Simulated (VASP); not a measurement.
# ScTl2PtN3 (P6/mmm) in VASP: single point with PBE

Aim: the single point of ScTl2PtN3 with PBE.

Program: VASP 6.6.1. These are calculated values, not measurements. Logs are shortened: lines on timing, memory, paths and dates and some standing lists are left out, and cuts for length are marked.

## (1) The cell of the first run

The structure is hexagonal, space group P6/mmm (No. 191). The conventional cell has a = 4.248 Å, b = 4.248 Å, c = 11.371 Å, α = 90.00°, β = 90.00°, γ = 120.00°. Within 3.8 Å of Sc (site symmetry 6/mmm) lie 2 Tl at 2.90 Å. Within 3.7 Å of Tl (site symmetry 6mm) lie 1 Pt at 2.79 Å and 1 Sc at 2.90 Å and 6 N at 3.51 Å. Pt (site symmetry 6/mmm) has 6 N at 2.12 Å and 2 Tl at 2.79 Å within 2.8 Å. Within 2.8 Å of N (site symmetry mmm) lie 2 Pt at 2.12 Å and 4 N at 2.12 Å.

The cell was generated, and may not be a known phase.

## (2) Single point, PBE

INCAR reads:

```
PREC = Accurate
ENCUT = 600
EDIFF = 1E-6
ISMEAR = 0
SIGMA = 0.15
LREAL = F
LASPH = T
NELM = 120
ALGO = Normal
ISIF = 2
LWAVE = F
LCHARG = F
GGA = PE
NBANDS = 40
GGA_COMPAT = F
```

KPOINTS reads:

```
Automatic mesh
0
Gamma
  3 3 2
```

POSCAR reads:

```
ScTl2PtN3
1.0
    4.2484045794      0.0000000000      0.0000000000
   -2.1242022897      3.6792262913      0.0000000000
    0.0000000000      0.0000000000     11.3714656040
Sc Tl Pt N
1 2 1 3
Direct
    0.0000000000      0.0000000000      0.0000000000
    0.0000000000      0.0000000000      0.2547908755
    0.0000000000      0.0000000000      0.7452091245
    0.0000000000      0.0000000000      0.5000000000
    0.4999822727      0.0000000000      0.5000000000
    0.0000000000      0.4999822727      0.5000000000
    0.5000177273      0.5000177273      0.5000000000
```

Potentials or basis: VASP PAW PBE potentials, release 64 (Sc_sv, Tl_d, Pt, N).

Command:

```bash
cat potpaw_PBE.64/Sc_sv/POTCAR potpaw_PBE.64/Tl_d/POTCAR potpaw_PBE.64/Pt/POTCAR potpaw_PBE.64/N/POTCAR > POTCAR
mpirun -np 1 vasp_std > vasp.out
```

OUTCAR:

```text
PREC = Accurate
   ENCUT = 600
   EDIFF = 1E-6
   ISMEAR = 0
   LREAL = F
   LASPH = T
   NELM = 120
   ISIF = 2
   GGA = PE

 ion  position               nearest neighbor table
   1  0.000  0.000  0.000-   2 2.90   3 2.90
   2  0.000  0.000  0.255-   4 2.79   1 2.90
   3  0.000  0.000  0.745-   4 2.79   1 2.90
   4  0.000  0.000  0.500-   6 2.12   7 2.12   5 2.12   7 2.12   6 2.12   5 2.12   3 2.79   2 2.79

   5  0.500  0.000  0.500-   4 2.12   4 2.12
   6  0.000  0.500  0.500-   4 2.12   4 2.12
   7  0.500  0.500  0.500-   4 2.12   4 2.12

  LATTYP: Found a hexagonal cell.
 ALAT       =     4.2484045794
 C/A-ratio  =     2.6766437592

  Lattice vectors:

 A1 = (   4.2484045794,   0.0000000000,   0.0000000000)
 A2 = (  -2.1242022897,   3.6792262913,   0.0000000000)
 A3 = (   0.0000000000,   0.0000000000,  11.3714656040)

Analysis of symmetry for initial positions (statically):
=====================================================================
 Subroutine PRICEL returns:
 Original cell was already a primitive cell.

 Routine SETGRP: Setting up the symmetry group for a
 hexagonal supercell.

 Subroutine GETGRP returns: Found 12 space group operations
 (whereof 12 operations were pure point group operations)
 out of a pool of 24 trial point group operations.

The static configuration has the point symmetry D_3h.

Analysis of symmetry for dynamics (positions and initial velocities):
=====================================================================
 Subroutine PRICEL returns:
 Original cell was already a primitive cell.

 Routine SETGRP: Setting up the symmetry group for a
 hexagonal supercell.

 Subroutine GETGRP returns: Found 12 space group operations
 (whereof 12 operations were pure point group operations)
 out of a pool of 24 trial point group operations.

The dynamic configuration has the point symmetry D_3h.

 Subroutine INISYM returns: Found 12 space group operations
 (whereof 12 operations are pure point group operations),
 and found     1 'primitive' translations

----------------------------------------------------------------------------------------

                                     Primitive cell

  volume of cell :     177.7456

  direct lattice vectors                    reciprocal lattice vectors
     4.248404579  0.000000000  0.000000000     0.235382479  0.135898137  0.000000000
    -2.124202290  3.679226291  0.000000000     0.000000000  0.271796275  0.000000000
     0.000000000  0.000000000 11.371465604     0.000000000  0.000000000  0.087939412

  length of vectors
     4.248404579  4.248404579 11.371465604     0.271796275  0.271796275  0.087939412

  position of ions in fractional coordinates (direct lattice)
     0.000000000  0.000000000  0.000000000
     0.000000000  0.000000000  0.254790875
     0.000000000  0.000000000  0.745209125
     0.000000000  0.000000000  0.500000000
     0.499982273  0.000000000  0.500000000
     0.000000000  0.499982273  0.500000000
     0.500017727  0.500017727  0.500000000

  ion indices of the primitive-cell ions
   primitive index   ion index
                 1           1
                 2           2
                 3           3
                 4           4
                 5           5
                 6           6
                 7           7

----------------------------------------------------------------------------------------

 KPOINTS: Automatic mesh

Automatic generation of k-mesh.
 Grid dimensions read from file:
 generate k-points for:    3    3    2

 Generating k-lattice:

  Cartesian coordinates                     Fractional coordinates (reciprocal lattice)
     0.078460826  0.045299379  0.000000000     0.333333333  0.000000000  0.000000000
     0.000000000  0.090598758  0.000000000     0.000000000  0.333333333  0.000000000
     0.000000000  0.000000000  0.043969706     0.000000000  0.000000000  0.500000000

  Length of vectors
     0.090598758  0.090598758  0.043969706

  Shift w.r.t. Gamma in fractional coordinates (k-lattice)
     0.000000000  0.000000000  0.000000000

 Subroutine IBZKPT returns following result:
 ===========================================

 Found      6 irreducible k-points:

 Following reciprocal coordinates:
            Coordinates               Weight
  0.000000  0.000000  0.000000      1.000000
  0.333333  0.000000  0.000000      6.000000
  0.333333  0.333333  0.000000      2.000000
  0.000000  0.000000  0.500000      1.000000
  0.333333  0.000000  0.500000      6.000000
  0.333333  0.333333  0.500000      2.000000
   k-points           NKPTS =      6   k-points in BZ     NKDIM =      6   number of bands    NBANDS=     40
   number of dos      NEDOS =    301   number of ions     NIONS =      7
   total plane-waves  NPLWV = 124416
   dimension x,y,z NGX =    36 NGY =   36 NGZ =   96
   dimension x,y,z NGXF=    72 NGYF=   72 NGZF=  192
   ions per type =               1   2   1   3
   NGX,Y,Z   is equivalent  to a cutoff of  14.09, 14.09, 14.03 a.u.
   NGXF,Y,Z  is equivalent  to a cutoff of  28.17, 28.17, 28.07 a.u.
 SYSTEM =  unknown system
   PREC   = accura    normal or accurate (medium, high low for compatibility)
   ISTART =      0    job   : 0-new  1-cont  2-samecut
   ICHARG =      2    charge: 1-file 2-atom 10-const
   ISPIN  =      1    spin polarized calculation?
   LNONCOLLINEAR =      F non collinear calculations
   LSORBIT =      F    spin-orbit coupling
   LASPH  =      T    aspherical Exc in radial PAW
   ENCUT  =  600.0 eV  44.10 Ry    6.64 a.u.   8.49  8.49 22.71*2*pi/ulx,y,z
   NELM   =    120;   NELMIN=  2; NELMDL= -5     # of ELM steps
   EDIFF  = 0.1E-05   stopping-criterion for ELM
   LREAL  =      F    real-space projection
   EDIFFG = 0.1E-04   stopping-criterion for IOM
   NSW    =      0    number of steps for IOM
   IBRION =     -1    ionic relax: 0-MD 1-quasi-New 2-CG
   NFREE  =      0    steps in history (QN), initial steepest desc. (CG)
   ISIF   =      2    stress and relaxation
   ISYM   =      2    0-nonsym 1-usesym 2-fastsym
   POTIM  = 0.5000    time-step for ionic-motion
   TEBEG  =    0.0;   TEEND  =   0.0 temperature during run
   PSTRESS=    0.0 pullay stress
   NELECT =      62.0000    total number of electrons
   NUPDOWN=      -1.0000    fix difference up-down
   EMIN   =  10.00;   EMAX   =-10.00  energy-range for DOS
   EFERMI =   0.00;   METHOD = LEGACY
   ISMEAR =     0;   SIGMA  =   0.15  broadening in eV -4-tet -1-fermi 0-gaus
   EFERMI_NEDOS =   21; number of points for ismear=-14 and -15
   IALGO  =     38    algorithm
   IMIX   =      4    mixing-type and parameters
     AMIX     =   0.40;   BMIX     =  1.00
     AMIX_MAG =   1.60;   BMIX_MAG =  1.00
  volume/ion in A,a.u.               =      25.39       171.36
  Fermi-wavevector in a.u.,A,eV,Ry     =   1.152407  2.177733 18.069099  1.328041
  Thomas-Fermi vector in A             =   2.289058
   LORBIT       =      0    0 simple, 1 ext, 2 COOP (PROOUT), +10 PAW based schemes
   GGA     = PE    functional components
   LHFCALC =     F    Hartree Fock is set to
   AEXX    =    0.0000 exact exchange contribution
   IVDW    =     0    specifies the selected vdW correction
   LEPSILON=     F    determine dielectric tensor
   LRPA    =     F    only Hartree local field effects (RPA)
 non-spin polarized calculation
 Gauss-broadening in eV      SIGMA  =   0.15
  energy-cutoff  :      600.00
  volume of cell :      177.75
 maximum number of plane-waves:      5998
 NGX is ok and might be reduce to    36

 number of electron      62.0000004 magnetization

 Free energy of the ion-electron system (eV)
  ---------------------------------------------------
  ext. energy  EPLUGINS =         0.00000000
  ---------------------------------------------------
  free energy    TOTEN  =       -29.03483827 eV

  energy without entropy =      -28.92629098  energy(sigma->0) =      -28.98056462

 E-fermi :   3.0697     XC(G=0):  -8.7870

 val. band max:        3.0485091730   @ k =   0.3333   0.0000   0.5000
 cond. band min:       3.1161389750   @ k =   0.3333   0.3333   0.5000
 fundamental gap:      0.0676298020
 Fermi energy:         3.0696640436

 k-point     1 :       0.0000    0.0000    0.0000
  band No.  band energies     occupation
      1     -47.6704      2.00000
      2     -26.3217      2.00000
      3     -26.3217      2.00000
      4     -26.1576      2.00000
      5     -14.2287      2.00000
      6      -9.4475      2.00000
[... 32 lines left out ...]
     39       6.7738      0.00000
     40       6.9644      0.00000

 k-point     2 :       0.3333    0.0000    0.0000
  band No.  band energies     occupation
      1     -47.6698      2.00000
      2     -26.3323      2.00000
      3     -26.3245      2.00000
      4     -26.1563      2.00000
      5     -13.2530      2.00000
      6     -10.9534      2.00000
[... 32 lines left out ...]
     39       4.8515      0.00000
     40       5.3187      0.00000

 k-point     3 :       0.3333    0.3333    0.0000
  band No.  band energies     occupation
      1     -47.6695      2.00000
      2     -26.3317      2.00000
      3     -26.3317      2.00000
      4     -26.1557      2.00000
      5     -11.9289      2.00000
      6     -11.9289      2.00000
[... 32 lines left out ...]
     39       5.0884      0.00000
     40       5.3800      0.00000

 k-point     4 :       0.0000    0.0000    0.5000
  band No.  band energies     occupation
      1     -47.6704      2.00000
      2     -26.3217      2.00000
      3     -26.3217      2.00000
      4     -26.1576      2.00000
      5     -14.2287      2.00000
      6      -9.4475      2.00000
[... 32 lines left out ...]
     39       6.7760      0.00000
     40       6.7761      0.00000

 k-point     5 :       0.3333    0.0000    0.5000
  band No.  band energies     occupation
      1     -47.6698      2.00000
      2     -26.3323      2.00000
      3     -26.3245      2.00000
      4     -26.1563      2.00000
      5     -13.2530      2.00000
      6     -10.9534      2.00000
[... 32 lines left out ...]
     39       4.9585      0.00000
     40       5.9866      0.00000

 k-point     6 :       0.3333    0.3333    0.5000
  band No.  band energies     occupation
      1     -47.6695      2.00000
      2     -26.3317      2.00000
      3     -26.3317      2.00000
      4     -26.1557      2.00000
      5     -11.9290      2.00000
      6     -11.9290      2.00000
[... 32 lines left out ...]
     39       5.0632      0.00000
     40       5.0924      0.00000

------------------------ aborting loop because EDIFF is reached ----------------------------------------

  FORCE on cell =-STRESS in cart. coord.  units (eV):
  Direction    XX          YY          ZZ          XY          YZ          ZX
  --------------------------------------------------------------------------------------
  -------------------------------------------------------------------------------------
  Total       -0.1648489     -0.1648489     -0.0124685      0.0000000      0.0000000      0.0000000
  in kB       -1.4859286     -1.4859286     -0.1123899      0.0000000      0.0000000      0.0000000
  external PRESSURE =      -1.0280824 kB  Pullay stress =       0.0000000 kB

 VOLUME and BASIS-vectors are now :
 -----------------------------------------------------------------------------
  energy-cutoff  :      600.00
  volume of cell :      177.75
      direct lattice vectors                 reciprocal lattice vectors
     4.248404579  0.000000000  0.000000000     0.235382479  0.135898137  0.000000000
    -2.124202290  3.679226291  0.000000000     0.000000000  0.271796275  0.000000000
     0.000000000  0.000000000 11.371465604     0.000000000  0.000000000  0.087939412

 POSITION                                       TOTAL-FORCE (eV/Angst)
 -----------------------------------------------------------------------------------
      0.00000      0.00000      0.00000         0.000000      0.000000      0.000000
      0.00000      0.00000      2.89735         0.000000     -0.000000      0.000053
      0.00000      0.00000      8.47412         0.000000     -0.000000     -0.000053
      0.00000      0.00000      5.68573         0.000000     -0.000000      0.000000
      2.12413      0.00000      5.68573         0.000362     -0.000000     -0.000000
     -1.06206      1.83955      5.68573        -0.000181      0.000314     -0.000000
      1.06214      1.83968      5.68573        -0.000181     -0.000314      0.000000
 -----------------------------------------------------------------------------------
    total drift:                                0.000000      0.000000      0.000000

  FREE ENERGIE OF THE ION-ELECTRON SYSTEM (eV)
  ---------------------------------------------------
  free  energy   TOTEN  =       -29.0348382694 eV

  energy  without entropy=      -28.9262909794  energy(sigma->0) =      -28.98056462
```

Run time: 90 s. Hardware: 1 thread of Intel Xeon 8481C, shared host; peak memory 0.37 GiB.

Results:

```
Free energy            : -29.0348 eV
Pressure               : -0.1 GPa
Band gap on the k mesh : zero (bands 31 and 32 overlap by 0.14 eV)
```

Levels at points of the mesh, in eV from the Fermi level:
| k point | band 28 | band 29 | band 30 | band 31 | band 32 | band 33 | band 34 | band 35 |
| --- | --- | --- | --- | --- | --- | --- | --- | --- |
| (0.00, 0.00, 0.00) | -0.96 | -0.96 | -0.38 | -0.38 | 0.79 | 0.86 | 0.86 | 1.03 |
| (0.00, 0.00, 0.50) | -0.96 | -0.96 | -0.38 | -0.38 | 0.43 | 0.86 | 0.86 | 1.11 |

Caveat: the k points lie up to 0.57 Å⁻¹ apart; spin-orbit coupling is left out, which moves the levels of the heavy elements.

The gap in the log of VASP goes by the Fermi energy; the results here count the filled bands.